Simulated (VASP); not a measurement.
# Cu (Fm-3m) in VASP: a series of runs

Runs on Cu. Level: PBE. Tasks: single point.

All numbers are computed with VASP 6.6.1; they aren't measurements. Logs are shortened: lines on timing, memory, paths and dates and some standing lists are left out, and cuts for length are marked.

### 1 The cell of the first run

The structure is cubic, space group Fm-3m (No. 225). The conventional cell has a = 3.608 Å, b = 3.608 Å, c = 3.608 Å, α = 90.00°, β = 90.00°, γ = 90.00°. Cu (site symmetry m-3m) has 12 Cu at 2.55 Å within 3.4 Å.

### 2 Single point, PBE

Input file INCAR:

```
ALGO     = Normal         # electronic algorithm
EDIFF    = 1E-6           # SCF threshold, eV
ENCUT    = 600            # plane-wave cutoff, eV
GGA      = PE             # functional
GGA_COMPAT= F            
ISIF     = 2              # what is computed and relaxed
ISMEAR   = -1             # smearing method
LASPH    = T              # aspherical terms in the spheres
LCHARG   = F              # write CHGCAR
LREAL    = F              # projectors in reciprocal space
LWAVE    = F              # write WAVECAR
NBANDS   = 12             # bands
NELM     = 120            # most SCF steps
PREC     = Accurate       # precision mode
SIGMA    = 0.05           # smearing width, eV
```

Input file KPOINTS:

```
k-points
0
Gamma
  13 13 13
```

Input file POSCAR:

```
Cu
1.0
    0.0000000000      1.8038500000      1.8038500000
    1.8038500000      0.0000000000      1.8038500000
    1.8038500000      1.8038500000      0.0000000000
Cu
1
Direct
    0.0000000000      0.0000000000      0.0000000000
```

Potentials or basis: VASP PAW PBE potentials, release 64 (Cu).

On the command line:

```sh
> cat potpaw_PBE.64/Cu/POTCAR > POTCAR
> mpirun -np 1 vasp_std > vasp.out
```

OUTCAR:

```text
EDIFF = 1E-6
   ENCUT = 600
   GGA = PE
   ISIF = 2
   ISMEAR = -1
   LASPH = T
   LREAL = F
   NELM = 120
   PREC = Accurate

 ion  position               nearest neighbor table
   1  0.000  0.000  0.000-

  LATTYP: Found a face centered cubic cell.
 ALAT       =     3.6077000000

  Lattice vectors:

 A1 = (   0.0000000000,   1.8038500000,   1.8038500000)
 A2 = (   1.8038500000,   0.0000000000,   1.8038500000)
 A3 = (   1.8038500000,   1.8038500000,   0.0000000000)

Analysis of symmetry for initial positions (statically):
=====================================================================
 Subroutine PRICEL returns:
 Original cell was already a primitive cell.

 Routine SETGRP: Setting up the symmetry group for a
 face centered cubic supercell.

 Subroutine GETGRP returns: Found 48 space group operations
 (whereof 48 operations were pure point group operations)
 out of a pool of 48 trial point group operations.

The static configuration has the point symmetry O_h .

Analysis of symmetry for dynamics (positions and initial velocities):
=====================================================================
 Subroutine PRICEL returns:
 Original cell was already a primitive cell.

 Routine SETGRP: Setting up the symmetry group for a
 face centered cubic supercell.

 Subroutine GETGRP returns: Found 48 space group operations
 (whereof 48 operations were pure point group operations)
 out of a pool of 48 trial point group operations.

The dynamic configuration has the point symmetry O_h .

 Subroutine INISYM returns: Found 48 space group operations
 (whereof 48 operations are pure point group operations),
 and found     1 'primitive' translations

----------------------------------------------------------------------------------------

                                     Primitive cell

  volume of cell :      11.7390

  direct lattice vectors                    reciprocal lattice vectors
     0.000000000  1.803850000  1.803850000    -0.277184910  0.277184910  0.277184910
     1.803850000  0.000000000  1.803850000     0.277184910 -0.277184910  0.277184910
     1.803850000  1.803850000  0.000000000     0.277184910  0.277184910 -0.277184910

  length of vectors
     2.551029134  2.551029134  2.551029134     0.480098347  0.480098347  0.480098347

  position of ions in fractional coordinates (direct lattice)
     0.000000000  0.000000000  0.000000000

  ion indices of the primitive-cell ions
   primitive index   ion index
[... 79 lines left out ...]
   ISIF   =      2    stress and relaxation
   ISYM   =      2    0-nonsym 1-usesym 2-fastsym
   POTIM  = 0.5000    time-step for ionic-motion
   TEBEG  =    0.0;   TEEND  =   0.0 temperature during run
   PSTRESS=    0.0 pullay stress
   NELECT =      11.0000    total number of electrons
   NUPDOWN=      -1.0000    fix difference up-down
   EMIN   =  10.00;   EMAX   =-10.00  energy-range for DOS
   EFERMI =   0.00;   METHOD = LEGACY
   ISMEAR =    -1;   SIGMA  =   0.05  broadening in eV -4-tet -1-fermi 0-gaus
   EFERMI_NEDOS =   21; number of points for ismear=-14 and -15
   IALGO  =     38    algorithm
   IMIX   =      4    mixing-type and parameters
     AMIX     =   0.40;   BMIX     =  1.00
     AMIX_MAG =   1.60;   BMIX_MAG =  1.00
  volume/ion in A,a.u.               =      11.74        79.22
  Fermi-wavevector in a.u.,A,eV,Ry     =   1.601998  3.027337 34.917960  2.566398
  Thomas-Fermi vector in A             =   2.698888
   LORBIT       =      0    0 simple, 1 ext, 2 COOP (PROOUT), +10 PAW based schemes
   GGA     = PE    functional components
   LHFCALC =     F    Hartree Fock is set to
   AEXX    =    0.0000 exact exchange contribution
   IVDW    =     0    specifies the selected vdW correction
   LEPSILON=     F    determine dielectric tensor
   LRPA    =     F    only Hartree local field effects (RPA)
 non-spin polarized calculation
  energy-cutoff  :      600.00
  volume of cell :       11.74
 maximum number of plane-waves:       399
   NGX = 11   NGY = 11   NGZ = 11

 number of electron      11.0000003 magnetization

 Free energy of the ion-electron system (eV)
  ---------------------------------------------------
  ext. energy  EPLUGINS =         0.00000000
  ---------------------------------------------------
  free energy    TOTEN  =        -3.72731131 eV

  energy without entropy =       -3.72458925  energy(sigma->0) =       -3.72595028

 E-fermi :   7.8396     XC(G=0): -12.7617

 val. band max:        7.6488535032   @ k =   0.4615   0.2308   0.0000
 cond. band min:       7.8549708599   @ k =   0.4615   0.3077   0.0000
 fundamental gap:      0.2061173567
 Fermi energy:         7.8395576592

 k-point     1 :       0.0000    0.0000    0.0000
  band No.  band energies     occupation
      1      -1.7369      2.00000
      2       4.6096      2.00000
      3       4.6096      2.00000
      4       4.6096      2.00000
      5       5.4389      2.00000
      6       5.4389      2.00000
      7      30.3034      0.00000
      8      32.9947      0.00000
      9      32.9947      0.00000
     10      32.9947      0.00000
     11      35.4902      0.00000
     12      35.4902      0.00000
[... 331 lines left out ...]
 k-point    24 :       0.4615    0.1538    0.0000
  band No.  band energies     occupation
      1       2.8043      2.00000
      2       4.2501      2.00000
      3       4.6202      2.00000
      4       4.8871      2.00000
      5       6.0288      2.00000
      6       7.3245      1.99993
      7      13.7692      0.00000
      8      24.5837      0.00000
      9      25.9288      0.00000
     10      28.1426      0.00000
     11      37.9108      0.00000
     12      38.0084      0.00000

 [... further k-points ...]

------------------------ aborting loop because EDIFF is reached ----------------------------------------

  FORCE on cell =-STRESS in cart. coord.  units (eV):
  Direction    XX          YY          ZZ          XY          YZ          ZX
  --------------------------------------------------------------------------------------
  -------------------------------------------------------------------------------------
  Total        0.2333762      0.2333762      0.2333762     -0.0000000      0.0000000     -0.0000000
  in kB       31.8519399     31.8519399     31.8519399     -0.0000000      0.0000000     -0.0000000
  external PRESSURE =      31.8519399 kB  Pullay stress =       0.0000000 kB

 VOLUME and BASIS-vectors are now :
 -----------------------------------------------------------------------------
  energy-cutoff  :      600.00
  volume of cell :       11.74
      direct lattice vectors                 reciprocal lattice vectors
     0.000000000  1.803850000  1.803850000    -0.277184910  0.277184910  0.277184910
     1.803850000  0.000000000  1.803850000     0.277184910 -0.277184910  0.277184910
     1.803850000  1.803850000  0.000000000     0.277184910  0.277184910 -0.277184910

 POSITION                                       TOTAL-FORCE (eV/Angst)
 -----------------------------------------------------------------------------------
      0.00000      0.00000      0.00000         0.000000     -0.000000      0.000000
 -----------------------------------------------------------------------------------
    total drift:                                0.000000      0.000000      0.000000

  FREE ENERGIE OF THE ION-ELECTRON SYSTEM (eV)
  ---------------------------------------------------
  free  energy   TOTEN  =        -3.7273113083 eV

  energy  without entropy=       -3.7245892452  energy(sigma->0) =       -3.72595028
```

stdout:

```text
POSCAR found type information on POSCAR Cu
 POSCAR found :  1 types and       1 ions
 scaLAPACK will be used
 LDA part: xc-table for (Slater+PW92), standard interpolation
 POSCAR, INCAR and KPOINTS ok, starting setup
 FFT: planning ... GRIDC
 FFT: planning ... GRID_SOFT
 FFT: planning ... GRID
 WAVECAR not read
 entering main loop
```

Wall time 12 s (1 thread of Intel Xeon (Emerald Rapids), shared host); peak memory 0.13 GiB.

Results:

```
Free energy            : -3.7273 eV
Pressure               : 3.2 GPa
Band gap on the k mesh : zero (an odd number of electrons rules out a gap without spin polarisation)
```

Levels at points of the mesh, in eV from the Fermi level:
```tsv
k point	band 3	band 4	band 5	band 6	band 7	band 8	band 9	band 10
(0.00, 0.00, 0.00)	-3.23	-3.23	-2.40	-2.40	22.46	25.16	25.16	25.16
```

Caveat: the cell stands under pressure.

### 3 Single point, PBE

Input file INCAR:

```
PREC     = Accurate       # precision mode
ENCUT    = 600            # plane-wave cutoff, eV
EDIFF    = 1E-6           # SCF threshold, eV
ISMEAR   = -1             # smearing method
SIGMA    = 0.05           # smearing width, eV
LREAL    = False          # projectors in reciprocal space
LASPH    = True           # aspherical terms in the spheres
NELM     = 120            # most SCF steps
ALGO     = Normal         # electronic algorithm
ISIF     = 2              # what is computed and relaxed
LWAVE    = False          # write WAVECAR
LCHARG   = False          # write CHGCAR
GGA      = PE             # functional
NBANDS   = 12             # bands
GGA_COMPAT= False
```

Input file KPOINTS:

```
Automatic mesh
0
Gamma
  7 7 7
```

POSCAR is that of step 2.

Potentials or basis: VASP PAW PBE potentials, release 64 (Cu).

On the command line:

```sh
> cat potpaw_PBE.64/Cu/POTCAR > POTCAR
> mpirun -np 1 vasp_std > vasp.out
```

Wall time 3 s (1 thread of Intel Xeon (Emerald Rapids), shared host); peak memory 0.12 GiB.

It converged, with:

```yaml
Free_energy: -3.7664 eV
Pressure: 3.1 GPa
Band_gap_on_the_k_mesh: zero (an odd number of electrons rules out a gap without spin polarisation)
```

Levels at points of the mesh, in eV from the Fermi level:
| k point | band 2 | band 3 | band 4 | band 5 | band 6 | band 7 | band 8 | band 9 | band 10 | band 11 |
| --- | --- | --- | --- | --- | --- | --- | --- | --- | --- | --- |
| (0.00, 0.00, 0.00) | -3.23 | -3.23 | -3.23 | -2.40 | -2.40 | 22.44 | 25.13 | 25.13 | 25.13 | 27.63 |

Caveat: the k points lie up to 0.43 Å⁻¹ apart, too coarse for converged energies and pressures of a metal.

The gap in the log of VASP goes by the Fermi energy; the results here count the filled bands.